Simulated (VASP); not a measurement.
# MoS2 (C2/m) in VASP: notebook, part 2 of 2

VASP 6.6.1. The steps go on from the part before.

## 3. Single point, PBE+D3(BJ) (the part above a cut slid along it)

Input file INCAR:

```
  PREC = Accurate
  ENCUT = 520
  EDIFF = 1E-7
  ISMEAR = 0
  SIGMA = 0.15
  LREAL = False
  LASPH = True
  NELM = 100
  ALGO = Fast
  ISIF = 2
  LWAVE = False
  LCHARG = True
  GGA = PE
  IVDW = 12
  LELF = True
  LVHAR = True
  NBANDS = 49
```

Input file KPOINTS:

```
Automatic mesh
0
Gamma
  14 14 3
```

Input file POSCAR:

```
MoS2
1.0
   -1.5671157456     -2.7143240927      0.0000000000
    1.5671157456     -2.7143240927      0.0000000000
    0.0000000000     -2.2619367439     21.0649660373
Mo S
3 6
Direct
    0.7055187624      0.7055187624      0.7067549704
    0.2744323742      0.2744323742      0.1413623019
    0.4899755683      0.4899755683      0.4240586361
    0.7916102390      0.7916102390      0.5001354265
    0.0071534330      0.0071534330      0.7828317607
    0.5760670449      0.5760670449      0.2174390923
    0.9727977035      0.9727977035      0.0652855116
    0.1883408976      0.1883408976      0.3479818458
    0.4038840917      0.4038840917      0.6306781800
```

Potentials or basis: VASP PAW PBE potentials, release 64 (Mo_sv, S).

Started as:

```console
> cat potpaw_PBE.64/Mo_sv/POTCAR potpaw_PBE.64/S/POTCAR > POTCAR
> mpirun -np 1 vasp_std > vasp.out
```

OUTCAR:

```text
PREC = Accurate
   ENCUT = 520
   EDIFF = 1E-7
   ISMEAR = 0
   LREAL = False
   LASPH = True
   NELM = 100
   ISIF = 2
   GGA = PE
   IVDW = 12
 IVDW          = 12

 ion  position               nearest neighbor table
   1  0.706  0.706  0.707-   5 2.42   5 2.42   5 2.42   9 2.42   9 2.42   9 2.42
   2  0.274  0.274  0.141-   7 2.42   7 2.42   7 2.42   6 2.42   6 2.42   6 2.42
   3  0.490  0.490  0.424-   8 2.42   8 2.42   8 2.42   4 2.42   4 2.42   4 2.42
   4  0.792  0.792  0.500-   3 2.42   3 2.42   3 2.42
   5  0.007  0.007  0.783-   1 2.42   1 2.42   1 2.42
   6  0.576  0.576  0.217-   2 2.42   2 2.42   2 2.42
   7  0.973  0.973  0.065-   2 2.42   2 2.42   2 2.42
   8  0.188  0.188  0.348-   3 2.42   3 2.42   3 2.42
   9  0.404  0.404  0.631-   1 2.42   1 2.42   1 2.42

  LATTYP: Found a base centered monoclinic cell.
 ALAT       =     5.4286481854
 B/A-ratio  =     0.5773502692
 C/A-ratio  =     3.9026401415
 COS(beta)  =    -0.1067653310

  Lattice vectors:

 A1 = (   1.5671157456,   2.7143240927,   0.0000000000)
 A2 = (  -1.5671157456,   2.7143240927,   0.0000000000)
 A3 = (   0.0000000000,  -2.2619367439,  21.0649660373)

Analysis of symmetry for initial positions (statically):
=====================================================================
 Subroutine PRICEL returns:
 Original cell was already a primitive cell.

 Routine SETGRP: Setting up the symmetry group for a
 base centered monoclinic supercell.

 Subroutine GETGRP returns: Found  4 space group operations
 (whereof  2 operations were pure point group operations)
 out of a pool of  4 trial point group operations.

The static configuration has the point symmetry C_1h.
 The point group associated with its full space group is C_2h.

Analysis of symmetry for dynamics (positions and initial velocities):
=====================================================================
 Subroutine PRICEL returns:
 Original cell was already a primitive cell.

 Routine SETGRP: Setting up the symmetry group for a
 base centered monoclinic supercell.

 Subroutine GETGRP returns: Found  4 space group operations
 (whereof  2 operations were pure point group operations)
 out of a pool of  4 trial point group operations.

The dynamic configuration has the point symmetry C_1h.
 The point group associated with its full space group is C_2h.

 Subroutine INISYM returns: Found  4 space group operations
 (whereof  2 operations are pure point group operations),
 and found     1 'primitive' translations

----------------------------------------------------------------------------------------

                                     Primitive cell

  volume of cell :     179.2064

  direct lattice vectors                    reciprocal lattice vectors
    -1.567115746 -2.714324093  0.000000000    -0.319057480 -0.184207922 -0.019780078
     1.567115746 -2.714324093  0.000000000     0.319057480 -0.184207922 -0.019780078
     0.000000000 -2.261936744 21.064966037     0.000000000  0.000000000  0.047472187

  length of vectors
     3.134231491  3.134231491 21.186060322     0.368946453  0.368946453  0.047472187

  position of ions in fractional coordinates (direct lattice)
[... 55 lines left out ...]
  0.357143  0.000000 -0.000000      4.000000
[... 16 lines left out ...]
  0.214286  0.142857  0.000000      4.000000
  0.285714  0.142857  0.000000      4.000000
 [... further k-points ...]
   k-points           NKPTS =    162   k-points in BZ     NKDIM =    162   number of bands    NBANDS=     49
   number of dos      NEDOS =    301   number of ions     NIONS =      9
   total plane-waves  NPLWV =  92160
   dimension x,y,z NGX =    24 NGY =   24 NGZ =  160
   dimension x,y,z NGXF=    48 NGYF=   48 NGZF=  320
   ions per type =               3   6
   NGX,Y,Z   is equivalent  to a cutoff of  12.73, 12.73, 12.56 a.u.
   NGXF,Y,Z  is equivalent  to a cutoff of  25.46, 25.46, 25.11 a.u.
 SYSTEM =  unknown system
   PREC   = accura    normal or accurate (medium, high low for compatibility)
   ISTART =      0    job   : 0-new  1-cont  2-samecut
   ICHARG =      2    charge: 1-file 2-atom 10-const
   ISPIN  =      1    spin polarized calculation?
   LNONCOLLINEAR =      F non collinear calculations
   LSORBIT =      F    spin-orbit coupling
   LASPH  =      T    aspherical Exc in radial PAW
   ENCUT  =  520.0 eV  38.22 Ry    6.18 a.u.   5.83  5.83 39.39*2*pi/ulx,y,z
   NELM   =    100;   NELMIN=  2; NELMDL= -5     # of ELM steps
   EDIFF  = 0.1E-06   stopping-criterion for ELM
   LREAL  =      F    real-space projection
   EDIFFG = 0.1E-05   stopping-criterion for IOM
   NSW    =      0    number of steps for IOM
   IBRION =     -1    ionic relax: 0-MD 1-quasi-New 2-CG
   NFREE  =      0    steps in history (QN), initial steepest desc. (CG)
   ISIF   =      2    stress and relaxation
   ISYM   =      2    0-nonsym 1-usesym 2-fastsym
   POTIM  = 0.5000    time-step for ionic-motion
   TEBEG  =    0.0;   TEEND  =   0.0 temperature during run
   PSTRESS=    0.0 pullay stress
   NELECT =      78.0000    total number of electrons
   NUPDOWN=      -1.0000    fix difference up-down
   EMIN   =  10.00;   EMAX   =-10.00  energy-range for DOS
   EFERMI =   0.00;   METHOD = LEGACY
   ISMEAR =     0;   SIGMA  =   0.15  broadening in eV -4-tet -1-fermi 0-gaus
   EFERMI_NEDOS =   21; number of points for ismear=-14 and -15
   IALGO  =     68    algorithm
   IMIX   =      4    mixing-type and parameters
     AMIX     =   0.40;   BMIX     =  1.00
     AMIX_MAG =   1.60;   BMIX_MAG =  1.00
  volume/ion in A,a.u.               =      19.91       134.37
  Fermi-wavevector in a.u.,A,eV,Ry     =   1.240667  2.344520 20.942826  1.539254
  Thomas-Fermi vector in A             =   2.375098
   LORBIT       =      0    0 simple, 1 ext, 2 COOP (PROOUT), +10 PAW based schemes
   GGA     = PE    functional components
   LHFCALC =     F    Hartree Fock is set to
   AEXX    =    0.0000 exact exchange contribution
   IVDW    =    12    specifies the selected vdW correction
   LEPSILON=     F    determine dielectric tensor
   LRPA    =     F    only Hartree local field effects (RPA)
 non-spin polarized calculation
 RMM-DIIS sequential band-by-band and
 Gauss-broadening in eV      SIGMA  =   0.15
  energy-cutoff  :      520.00
  volume of cell :      179.21
 maximum number of plane-waves:      4860
   NGX = 11   NGY = 11   NGZ = 79

 number of electron      78.0000000 magnetization

 Free energy of the ion-electron system (eV)
  ---------------------------------------------------
  ext. energy  EPLUGINS =         0.00000000
  ---------------------------------------------------
  free energy    TOTEN  =       -62.92106273 eV

  energy without entropy =      -62.89338440  energy(sigma->0) =      -62.90722356

 E-fermi :   6.3492     XC(G=0):  -9.8966

 val. band max:        6.3165326968   @ k =  -0.3571   0.2857   0.3333
 cond. band min:       6.3533168510   @ k =  -0.1429  -0.2857   0.3333
 fundamental gap:      0.0367841542
 Fermi energy:         6.3492078282

 k-point     1 :       0.0000    0.0000    0.0000
  band No.  band energies     occupation
      1     -55.3742      2.00000
      2     -55.3742      2.00000
      3     -55.3259      2.00000
      4     -29.4625      2.00000
      5     -29.4625      2.00000
      6     -29.4221      2.00000
[... 1237 lines left out ...]
     48       9.1101      0.00000
     49       9.4554      0.00000

 [... further k-points ...]

------------------------ aborting loop because EDIFF is reached ----------------------------------------

 Edisp (eV)   -3.70200

 E8    (eV) :    -1.5133

  FORCE on cell =-STRESS in cart. coord.  units (eV):
  Direction    XX          YY          ZZ          XY          YZ          ZX
  --------------------------------------------------------------------------------------
  -------------------------------------------------------------------------------------
  Total       0.04541     0.04545    -0.02269     0.00000     0.00010     0.00000
  in kB       0.40597     0.40636    -0.20287     0.00000     0.00091     0.00000
  external pressure =        0.20 kB  Pullay stress =        0.00 kB

 VOLUME and BASIS-vectors are now :
 -----------------------------------------------------------------------------
  energy-cutoff  :      520.00
  volume of cell :      179.21
      direct lattice vectors                 reciprocal lattice vectors
    -1.567115746 -2.714324093  0.000000000    -0.319057480 -0.184207922 -0.019780078
     1.567115746 -2.714324093  0.000000000     0.319057480 -0.184207922 -0.019780078
     0.000000000 -2.261936744 21.064966037     0.000000000  0.000000000  0.047472187

 POSITION                                       TOTAL-FORCE (eV/Angst)
 -----------------------------------------------------------------------------------
      0.00000     -5.42865     14.88777         0.000000     -0.000206     -0.016115
      0.00000     -1.80955      2.97779         0.000000      0.000206      0.016115
      0.00000     -3.61910      8.93278         0.000000      0.000000     -0.000000
      0.00000     -5.42865     10.53534         0.000000     -0.000004     -0.003732
      0.00000     -1.80955     16.49032         0.000000     -0.000078      0.070862
      0.00000     -3.61910      4.58035         0.000000     -0.000021      0.022835
      0.00000     -5.42865      1.37524         0.000000      0.000078     -0.070862
      0.00000     -1.80955      7.33023         0.000000      0.000004      0.003732
      0.00000     -3.61910     13.28521         0.000000      0.000021     -0.022835
 -----------------------------------------------------------------------------------
    total drift:                                0.000000      0.000014     -0.000042

  FREE ENERGIE OF THE ION-ELECTRON SYSTEM (eV)
  ---------------------------------------------------
  free  energy   TOTEN  =       -66.6230655219 eV

  energy  without entropy=      -66.5953871851  energy(sigma->0) =      -66.60922635
```

Wall time 45 min (1 thread of Oxide Virtual Turin-like, shared host); peak memory 1 GiB.

What came out:

```
Free energy                : -66.6231 eV
Pressure                   : 0.0 GPa
Largest force              : 0.071 eV/Å
Band gap on the k mesh     : zero (bands 39 and 40 overlap by 0.46 eV)
Dispersion energy per atom : -0.411 eV
```

Forces on the atoms (eV/Å):
```
Mo   0.000  0.000 -0.016
Mo   0.000  0.000  0.016
Mo   0.000  0.000  0.000
S    0.000  0.000 -0.004
S    0.000  0.000  0.071
S    0.000  0.000  0.023
S    0.000  0.000 -0.071
S    0.000  0.000  0.004
S    0.000  0.000 -0.023
```

Caveat: the cell differs from its parent crystal (the part above a cut slid along it).

## 4. Single point, PBE+D3(BJ) (the part above a cut slid along it)

Input file INCAR:

```
SYSTEM = MoS2
ALGO     = Fast           ! electronic algorithm
EDIFF    = 1E-7           ! SCF threshold, eV
ENCUT    = 520            ! plane-wave cutoff, eV
GGA      = PE             ! functional
ISIF     = 2              ! what is computed and relaxed
ISMEAR   = 0              ! smearing method
IVDW     = 12             ! dispersion correction
LASPH    = .True.         ! aspherical terms in the spheres
LCHARG   = .True.         ! write CHGCAR
LELF     = .True.         ! ELF
LREAL    = .False.        ! projectors in reciprocal space
LVHAR    = .True.       
LWAVE    = .False.        ! write WAVECAR
NBANDS   = 49             ! bands
NELM     = 60             ! most SCF steps
PREC     = Accurate       ! precision mode
SIGMA    = 0.15           ! smearing width, eV
```

Input file KPOINTS:

```
k-points
0
Gamma
  14 14 3
  0 0 0
```

Input file POSCAR:

```
MoS2
1.0
   -1.5671157456     -2.7143240927      0.0000000000
    1.5671157456     -2.7143240927      0.0000000000
    0.0000000000     -1.3571620464     18.1649660373
Mo S
3 6
Direct
    0.7951032579      0.7951032579      0.8195869685
    0.2923507066      0.2923507066      0.1639305068
    0.5437269823      0.5437269823      0.4917587377
    0.8550047417      0.8550047417      0.5799810334
    0.1063810173      0.1063810173      0.9078092642
    0.6036284660      0.6036284660      0.2521528025
    0.9810729472      0.9810729472      0.0757082111
    0.2324492228      0.2324492228      0.4035364420
    0.4838254985      0.4838254985      0.7313646728
```

Potentials or basis: VASP PAW PBE potentials, release 64 (Mo_sv, S).

Started as:

```console
> cat potpaw_PBE.64/Mo_sv/POTCAR potpaw_PBE.64/S/POTCAR > POTCAR
> mpirun -np 1 vasp_std > vasp.out
```

OUTCAR:

```text
SYSTEM = MoS2
   EDIFF = 1E-7
   ENCUT = 520
   GGA = PE
   ISIF = 2
   ISMEAR = 0
   IVDW = 12
   LASPH = .True.
   LREAL = .False.
   NELM = 60
   PREC = Accurate
 IVDW          = 12

 ion  position               nearest neighbor table
   1  0.795  0.795  0.820-   5 2.42   9 2.42   9 2.42   9 2.42   5 2.42   5 2.42
   2  0.292  0.292  0.164-   7 2.42   6 2.42   6 2.42   6 2.42   7 2.42   7 2.42
   3  0.544  0.544  0.492-   8 2.42   8 2.42   4 2.42   4 2.42   4 2.42   8 2.42
   4  0.855  0.855  0.580-   3 2.42   3 2.42   3 2.42
   5  0.106  0.106  0.908-   1 2.42   1 2.42   1 2.42
   6  0.604  0.604  0.252-   2 2.42   2 2.42   2 2.42
   7  0.981  0.981  0.076-   2 2.42   2 2.42   2 2.42
   8  0.232  0.232  0.404-   3 2.42   3 2.42   3 2.42
   9  0.484  0.484  0.731-   1 2.42   1 2.42   1 2.42

  LATTYP: Found a base centered monoclinic cell.
 ALAT       =     5.4286481854
 B/A-ratio  =     0.5773502692
 C/A-ratio  =     3.3554567905
 COS(beta)  =    -0.0745055042

  Lattice vectors:

 A1 = (   1.5671157456,   2.7143240927,   0.0000000000)
[... 201 lines left out ...]
 k-point     1 :       0.0000    0.0000    0.0000
  band No.  band energies     occupation
      1     -53.5279      2.00000
      2     -53.5279      2.00000
      3     -53.4881      2.00000
      4     -27.6277      2.00000
      5     -27.6277      2.00000
      6     -27.5836      2.00000
[... 1237 lines left out ...]
     48      10.9340      0.00000
     49      11.4632      0.00000

 [... further k-points ...]

------------------------ aborting loop because EDIFF is reached ----------------------------------------

 Edisp (eV)   -3.97877

 E8    (eV) :    -1.6058

  FORCE on cell =-STRESS in cart. coord.  units (eV):
  Direction    XX          YY          ZZ          XY          YZ          ZX
  --------------------------------------------------------------------------------------
  -------------------------------------------------------------------------------------
  Total       0.14520     0.00553     0.45800     0.00000     0.40857     0.00000
  in kB       1.50539     0.05738     4.74845     0.00000     4.23593     0.00000
  external pressure =        2.10 kB  Pullay stress =        0.00 kB

 VOLUME and BASIS-vectors are now :
 -----------------------------------------------------------------------------
  energy-cutoff  :      520.00
  volume of cell :      154.54
      direct lattice vectors                 reciprocal lattice vectors
    -1.567115746 -2.714324093  0.000000000    -0.319057480 -0.184207922 -0.013762756
     1.567115746 -2.714324093  0.000000000     0.319057480 -0.184207922 -0.013762756
     0.000000000 -1.357162046 18.164966037     0.000000000  0.000000000  0.055051025

 POSITION                                       TOTAL-FORCE (eV/Angst)
 -----------------------------------------------------------------------------------
      0.00000     -5.42865     14.88777         0.000000     -0.048967      0.067011
      0.00000     -1.80955      2.97779         0.000000      0.048967     -0.067011
      0.00000     -3.61910      8.93278         0.000000      0.000000      0.000000
      0.00000     -5.42865     10.53534         0.000000     -0.000668     -0.011266
      0.00000     -1.80955     16.49032         0.000000     -0.052449     -0.247250
      0.00000     -3.61910      4.58035         0.000000     -0.005859      0.018577
      0.00000     -5.42865      1.37524         0.000000      0.052449      0.247250
      0.00000     -1.80955      7.33023         0.000000      0.000668      0.011266
      0.00000     -3.61910     13.28521         0.000000      0.005859     -0.018577
 -----------------------------------------------------------------------------------
    total drift:                               -0.000000     -0.000020      0.000000

  FREE ENERGIE OF THE ION-ELECTRON SYSTEM (eV)
  ---------------------------------------------------
  free  energy   TOTEN  =       -66.7762274483 eV

  energy  without entropy=      -66.7452827449  energy(sigma->0) =      -66.76075510
```

OSZICAR:

```text
N       E                     dE             d eps       ncg     rms          rms(c)
DAV:   1     0.712846613533E+03    0.71285E+03   -0.43705E+04 17188   0.152E+03
DAV:   2    -0.254853484165E+02   -0.73833E+03   -0.71390E+03 19097   0.396E+02
DAV:   3    -0.662607473589E+02   -0.40775E+02   -0.39444E+02 19787   0.833E+01
[... 11 lines left out ...]
RMM:  15    -0.627974582007E+02    0.41863E-05   -0.13977E-04 20594   0.427E-02    0.130E-02
RMM:  16    -0.627974604679E+02   -0.22671E-05   -0.37641E-05 22021   0.175E-02    0.838E-03
RMM:  17    -0.627974613226E+02   -0.85472E-06   -0.97815E-06 19993   0.949E-03    0.444E-03
RMM:  18    -0.627974613277E+02   -0.51132E-08   -0.27493E-06 19843   0.499E-03    0.168E-03
RMM:  19    -0.627974614099E+02   -0.82249E-07   -0.71398E-07 16283   0.232E-03
   1 F= -.66776227E+02 E0= -.66760755E+02  d E =-.309447E-01
```

stdout:

```text
POSCAR found type information on POSCAR MoS
 POSCAR found :  2 types and       9 ions
 scaLAPACK will be used
 LDA part: xc-table for (Slater+PW92), standard interpolation
 POSCAR, INCAR and KPOINTS ok, starting setup
 FFT: planning ... GRIDC
 FFT: planning ... GRID_SOFT
 FFT: planning ... GRID
 WAVECAR not read
 entering main loop
WARNING in EDDRMM: call to ZHEGV failed, returncode =   8  4     48
```

It took 33 min on 1 thread of Oxide Virtual Turin-like, shared host; peak memory 0.88 GiB.

Results:

* Free energy: -66.7762 eV
* Pressure: 0.2 GPa
* Largest force: 0.253 eV/Å
* Band gap on the k mesh: zero (bands 39 and 40 overlap by 0.49 eV)
* Dispersion energy per atom: -0.442 eV

Forces on the atoms (eV/Å):
```
Mo   0.000 -0.049  0.067
Mo   0.000  0.049 -0.067
Mo   0.000  0.000  0.000
S    0.000 -0.001 -0.011
S    0.000 -0.052 -0.247
S    0.000 -0.006  0.019
S    0.000  0.052  0.247
S    0.000  0.001  0.011
S    0.000  0.006 -0.019
```

Caveat: the cell differs from its parent crystal (the part above a cut slid along it).

## 5. The runs side by side

```csv
cell,gap on the mesh (eV),pressure (GPa),largest force (eV/Å)
"a = 3.134, b = 3.134, c = 19.220 Å, angles 77.0, 77.0, 60.0°, 9 atoms",none,-0.3,0.12
"a = 3.134, b = 3.134, c = 21.186 Å, angles 84.7, 84.7, 60.0°, 9 atoms",none,0.0,0.07
"a = 3.134, b = 3.134, c = 18.216 Å, angles 86.3, 86.3, 60.0°, 9 atoms",none,0.2,0.25
```

Alike in all rows: task single point; level PBE+D3(BJ); potentials or basis VASP PAW PBE potentials, release 64 (Mo_sv, S); no spin polarisation; k mesh 14 × 14 × 3; cutoff (eV) 520; smearing gaussian 0.15 eV.

Total energies depend on the potentials used, so only differences within one code and one set of settings carry meaning.

The gap in the log of VASP goes by the Fermi energy; the results here count the filled bands.